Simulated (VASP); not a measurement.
# C (Imma) in VASP: single point with LDA

Aim: the single point of C with LDA.

Everything below comes from runs of VASP 6.6.1. Logs are shortened: lines on timing, memory, paths and dates and some standing lists are left out, and cuts for length are marked.

## Step 1: The cell of the first run

Symmetry: Imma, No. 74, orthorhombic system. The conventional cell has a = 2.477 Å, b = 2.515 Å, c = 3.556 Å, α = 90.00°, β = 90.00°, γ = 90.00°. Within 2.0 Å of C (site symmetry mm2) lie 4 C at 1.52 to 1.54 Å.

## Step 2: Single point, LDA

File INCAR:

```
  PREC = Accurate
  ENCUT = 600
  EDIFF = 1E-6
  ISMEAR = 0
  SIGMA = 0.02
  LREAL = False
  LASPH = True
  NELM = 120
  ALGO = Normal
  ISIF = 2
  LWAVE = False
  LCHARG = False
  GGA = CA
  NBANDS = 16
  GGA_COMPAT = False
```

File KPOINTS:

```
regular mesh
0
Gamma
  10 6 10
```

File POSCAR:

```
C
1.0
    2.5145731900      0.0000000000      0.0000000000
    0.0000000000      3.5561435088      0.0000000000
    0.0000000000      0.0000000000      2.4767627991
C
4
Direct
    0.0000000000      0.0000000000      0.0000000000
    0.5000000000      0.5000000000      0.5000000000
    0.0000000000      0.2500000000      0.5000000000
    0.5000000000      0.7500000000      0.0000000000
```

Potentials or basis: VASP PAW LDA potentials, release 64 (C).

On the command line:

```
cat potpaw_LDA.64/C/POTCAR > POTCAR
mpirun -np 1 vasp_std > vasp.out
```

OUTCAR:

```text
PREC = Accurate
   ENCUT = 600
   EDIFF = 1E-6
   ISMEAR = 0
   LREAL = False
   LASPH = True
   NELM = 120
   ISIF = 2
   GGA = CA

 ion  position               nearest neighbor table
   1  0.000  0.000  0.000-   3 1.52   3 1.52   4 1.54   4 1.54
   2  0.500  0.500  0.500-   4 1.52   4 1.52   3 1.54   3 1.54
   3  0.000  0.250  0.500-   1 1.52   1 1.52   2 1.54   2 1.54
   4  0.500  0.750  0.000-   2 1.52   2 1.52   1 1.54   1 1.54

  LATTYP: Found a simple orthorhombic cell.
 ALAT       =     2.4767627991
 B/A-ratio  =     1.0152660525
 C/A-ratio  =     1.4358030208

  Lattice vectors:

 A1 = (   0.0000000000,   0.0000000000,   2.4767627991)
 A2 = (   2.5145731900,   0.0000000000,   0.0000000000)
 A3 = (   0.0000000000,   3.5561435088,   0.0000000000)

Analysis of symmetry for initial positions (statically):
=====================================================================
 Subroutine PRICEL returns following result:

  LATTYP: Found a body centered orthorhombic cell.
 ALAT       =     2.4767627991
 B/A-ratio  =     1.0152660525
 C/A-ratio  =     1.4358030208

  Lattice vectors:

 A1 = (  -1.2572865950,  -1.7780717544,  -1.2383813995)
 A2 = (   1.2572865950,  -1.7780717544,   1.2383813995)
 A3 = (  -1.2572865950,   1.7780717544,   1.2383813995)

   2 primitive cells build up your supercell.

 Routine SETGRP: Setting up the symmetry group for a
 simple orthorhombic supercell.

 Subroutine GETGRP returns: Found  8 space group operations
 (whereof  4 operations were pure point group operations)
 out of a pool of  8 trial point group operations.

The static configuration has the point symmetry C_2v.
 The point group associated with its full space group is D_2h.

Analysis of symmetry for dynamics (positions and initial velocities):
=====================================================================
 Subroutine PRICEL returns following result:

  LATTYP: Found a body centered orthorhombic cell.
 ALAT       =     2.4767627991
 B/A-ratio  =     1.0152660525
 C/A-ratio  =     1.4358030208

  Lattice vectors:

 A1 = (  -1.2572865950,  -1.7780717544,  -1.2383813995)
 A2 = (   1.2572865950,  -1.7780717544,   1.2383813995)
 A3 = (  -1.2572865950,   1.7780717544,   1.2383813995)

   2 primitive cells build up your supercell.

 Routine SETGRP: Setting up the symmetry group for a
 simple orthorhombic supercell.

 Subroutine GETGRP returns: Found  8 space group operations
 (whereof  4 operations were pure point group operations)
 out of a pool of  8 trial point group operations.

The dynamic configuration has the point symmetry C_2v.
 The point group associated with its full space group is D_2h.

 Subroutine INISYM returns: Found  8 space group operations
 (whereof  4 operations are pure point group operations),
 and found     2 'primitive' translations

----------------------------------------------------------------------------------------

                                     Primitive cell

  volume of cell :      11.0738

  direct lattice vectors                    reciprocal lattice vectors
    -1.257286595 -1.778071754 -1.238381400    -0.397681803 -0.281203500  0.000000000
     1.257286595 -1.778071754  1.238381400     0.000000000 -0.281203500  0.403752834
    -1.257286595  1.778071754  1.238381400    -0.397681803  0.000000000  0.403752834

  length of vectors
     2.505174093  2.505174093  2.505174093     0.487058749  0.492028210  0.566716126

  position of ions in fractional coordinates (direct lattice)
     0.000000000  0.000000000  0.000000000
     0.750000000  0.250000000  0.500000000

  ion indices of the primitive-cell ions
   primitive index   ion index
                 1           1
                 2           3

----------------------------------------------------------------------------------------

 KPOINTS: regular mesh

Automatic generation of k-mesh.
 Grid dimensions read from file:
 generate k-points for:   10    6   10

 Generating k-lattice:

  Cartesian coordinates                     Fractional coordinates (reciprocal lattice)
     0.039768180  0.000000000  0.000000000     0.100000000  0.000000000  0.000000000
     0.000000000  0.046867250  0.000000000     0.000000000  0.166666667  0.000000000
     0.000000000  0.000000000  0.040375283     0.000000000  0.000000000  0.100000000

  Length of vectors
     0.039768180  0.046867250  0.040375283

  Shift w.r.t. Gamma in fractional coordinates (k-lattice)
     0.000000000  0.000000000  0.000000000

 Subroutine IBZKPT returns following result:
 ===========================================

 Found    144 irreducible k-points:

 Following reciprocal coordinates:
            Coordinates               Weight
  0.000000  0.000000  0.000000      1.000000
  0.100000  0.000000  0.000000      2.000000
  0.200000  0.000000  0.000000      2.000000
  0.300000  0.000000  0.000000      2.000000
  0.400000  0.000000  0.000000      2.000000
  0.500000  0.000000  0.000000      1.000000
[... 16 lines left out ...]
  0.400000  0.500000  0.000000      2.000000
  0.500000  0.500000  0.000000      1.000000
 [... further k-points ...]
   k-points           NKPTS =    144   k-points in BZ     NKDIM =    144   number of bands    NBANDS=     16
   number of dos      NEDOS =    301   number of ions     NIONS =      4
   total plane-waves  NPLWV =  11200
   dimension x,y,z NGX =    20 NGY =   28 NGZ =   20
   dimension x,y,z NGXF=    40 NGYF=   56 NGZF=   40
   ions per type =               4
   NGX,Y,Z   is equivalent  to a cutoff of  13.22, 13.09, 13.42 a.u.
   NGXF,Y,Z  is equivalent  to a cutoff of  26.45, 26.18, 26.85 a.u.
 SYSTEM =  unknown system
   PREC   = accura    normal or accurate (medium, high low for compatibility)
   ISTART =      0    job   : 0-new  1-cont  2-samecut
   ICHARG =      2    charge: 1-file 2-atom 10-const
   ISPIN  =      1    spin polarized calculation?
   LNONCOLLINEAR =      F non collinear calculations
   LSORBIT =      F    spin-orbit coupling
   LASPH  =      T    aspherical Exc in radial PAW
   ENCUT  =  600.0 eV  44.10 Ry    6.64 a.u.   5.02  7.10  4.95*2*pi/ulx,y,z
   NELM   =    120;   NELMIN=  2; NELMDL= -5     # of ELM steps
   EDIFF  = 0.1E-05   stopping-criterion for ELM
   LREAL  =      F    real-space projection
   EDIFFG = 0.1E-04   stopping-criterion for IOM
   NSW    =      0    number of steps for IOM
   IBRION =     -1    ionic relax: 0-MD 1-quasi-New 2-CG
   NFREE  =      0    steps in history (QN), initial steepest desc. (CG)
   ISIF   =      2    stress and relaxation
   ISYM   =      2    0-nonsym 1-usesym 2-fastsym
   POTIM  = 0.5000    time-step for ionic-motion
   TEBEG  =    0.0;   TEEND  =   0.0 temperature during run
   PSTRESS=    0.0 pullay stress
   NELECT =      16.0000    total number of electrons
   NUPDOWN=      -1.0000    fix difference up-down
   EMIN   =  10.00;   EMAX   =-10.00  energy-range for DOS
   EFERMI =   0.00;   METHOD = LEGACY
   ISMEAR =     0;   SIGMA  =   0.02  broadening in eV -4-tet -1-fermi 0-gaus
   EFERMI_NEDOS =   21; number of points for ismear=-14 and -15
   IALGO  =     38    algorithm
   IMIX   =      4    mixing-type and parameters
     AMIX     =   0.40;   BMIX     =  1.00
     AMIX_MAG =   1.60;   BMIX_MAG =  1.00
  volume/ion in A,a.u.               =       5.54        37.36
  Fermi-wavevector in a.u.,A,eV,Ry     =   1.468945  2.775903 29.358639  2.157799
  Thomas-Fermi vector in A             =   2.584382
   LORBIT       =      0    0 simple, 1 ext, 2 COOP (PROOUT), +10 PAW based schemes
   GGA     = CA    functional components
   LHFCALC =     F    Hartree Fock is set to
   AEXX    =    0.0000 exact exchange contribution
   IVDW    =     0    specifies the selected vdW correction
   LEPSILON=     F    determine dielectric tensor
   LRPA    =     F    only Hartree local field effects (RPA)
 non-spin polarized calculation
 Gauss-broadening in eV      SIGMA  =   0.02
  energy-cutoff  :      600.00
  volume of cell :       22.15
 maximum number of plane-waves:       760
   NGX = 11   NGY = 15   NGZ =  9

 number of electron      16.0000002 magnetization

 Free energy of the ion-electron system (eV)
  ---------------------------------------------------
  ext. energy  EPLUGINS =         0.00000000
  ---------------------------------------------------
  free energy    TOTEN  =       -40.49234126 eV

  energy without entropy =      -40.49234126  energy(sigma->0) =      -40.49234126

 E-fermi :  10.3165     XC(G=0): -13.6164

 val. band max:       10.1242708698   @ k =   0.0000   0.0000   0.0000
 cond. band min:      14.2079979149   @ k =   0.4000   0.0000   0.4000
 fundamental gap:      4.0837270452
 Fermi energy:        10.3165105057

 k-point     1 :       0.0000    0.0000    0.0000
  band No.  band energies     occupation
      1     -11.5646      2.00000
      2      -2.8681      2.00000
      3      -2.7020      2.00000
      4       3.5591      2.00000
      5       3.8774      2.00000
      6       9.9952      2.00000
[... 8 lines left out ...]
     15      27.0338      0.00000
     16      27.0490      0.00000

 k-point     2 :       0.1000    0.0000    0.0000
  band No.  band energies     occupation
      1     -11.3793      2.00000
      2      -2.7956      2.00000
      3      -2.5358      2.00000
      4       2.6754      2.00000
      5       4.0310      2.00000
      6       9.1198      2.00000
[... 8 lines left out ...]
     15      26.5916      0.00000
     16      26.8629      0.00000

 k-point     3 :       0.2000    0.0000    0.0000
  band No.  band energies     occupation
      1     -10.8251      2.00000
      2      -2.7657      2.00000
      3      -2.0394      2.00000
      4       1.0194      2.00000
      5       4.4811      2.00000
      6       7.1484      2.00000
[... 8 lines left out ...]
     15      25.4052      0.00000
     16      26.3788      0.00000
[... 362 lines left out ...]
 k-point    23 :       0.4000    0.5000    0.0000
  band No.  band energies     occupation
      1      -6.5399      2.00000
      2      -6.5399      2.00000
      3      -2.3865      2.00000
      4      -2.3865      2.00000
      5       7.1683      2.00000
      6       7.1683      2.00000
[... 8 lines left out ...]
     15      25.5858      0.00000
     16      25.5858      0.00000

 k-point    24 :       0.5000    0.5000    0.0000
  band No.  band energies     occupation
      1      -5.6950      2.00000
      2      -5.6950      2.00000
      3      -3.5450      2.00000
      4      -3.5450      2.00000
      5       7.2407      2.00000
      6       7.2407      2.00000
[... 8 lines left out ...]
     15      25.7220      0.00000
     16      25.7220      0.00000

 [... further k-points ...]

------------------------ aborting loop because EDIFF is reached ----------------------------------------

  FORCE on cell =-STRESS in cart. coord.  units (eV):
  Direction    XX          YY          ZZ          XY          YZ          ZX
  --------------------------------------------------------------------------------------
  -------------------------------------------------------------------------------------
  Total       -1.1413646     -0.9046076      1.3685168      0.0000000      0.0000000      0.0000000
  in kB      -82.5670936    -65.4399351     98.9994426      0.0000000      0.0000000      0.0000000
  external PRESSURE =     -16.3358620 kB  Pullay stress =       0.0000000 kB

 VOLUME and BASIS-vectors are now :
 -----------------------------------------------------------------------------
  energy-cutoff  :      600.00
  volume of cell :       22.15
      direct lattice vectors                 reciprocal lattice vectors
     2.514573190  0.000000000  0.000000000     0.397681803  0.000000000  0.000000000
     0.000000000  3.556143509  0.000000000     0.000000000  0.281203500  0.000000000
     0.000000000  0.000000000  2.476762799     0.000000000  0.000000000  0.403752834

 POSITION                                       TOTAL-FORCE (eV/Angst)
 -----------------------------------------------------------------------------------
      0.00000      0.00000      0.00000         0.000000     -0.061005     -0.000000
      1.25729      1.77807      1.23838         0.000000     -0.061005      0.000000
      0.00000      0.88904      1.23838         0.000000      0.061005      0.000000
      1.25729      2.66711      0.00000        -0.000000      0.061005      0.000000
 -----------------------------------------------------------------------------------
    total drift:                                0.000000      0.000000     -0.000000

  FREE ENERGIE OF THE ION-ELECTRON SYSTEM (eV)
  ---------------------------------------------------
  free  energy   TOTEN  =       -40.4923412558 eV

  energy  without entropy=      -40.4923412558  energy(sigma->0) =      -40.49234126
```

Run time: 22 s. Hardware: 1 thread of Intel Xeon 8481C, shared host; peak memory 0.15 GiB.

What came out:

```
Free energy            : -40.4923 eV
Pressure               : -1.6 GPa
Largest force          : 0.061 eV/Å
Band gap on the k mesh : 4.08 eV
```

Forces in eV/Å, atoms in the order of the input:
```
C    0.000 -0.061  0.000
C    0.000 -0.061  0.000
C    0.000  0.061  0.000
C    0.000  0.061  0.000
```

Stress tensor (GPa, compression positive):
```
-8.26  0.00  0.00
 0.00 -6.54  0.00
 0.00  0.00  9.90
```

Caveat: the stress differs along the axes, from -8 to 10 GPa.
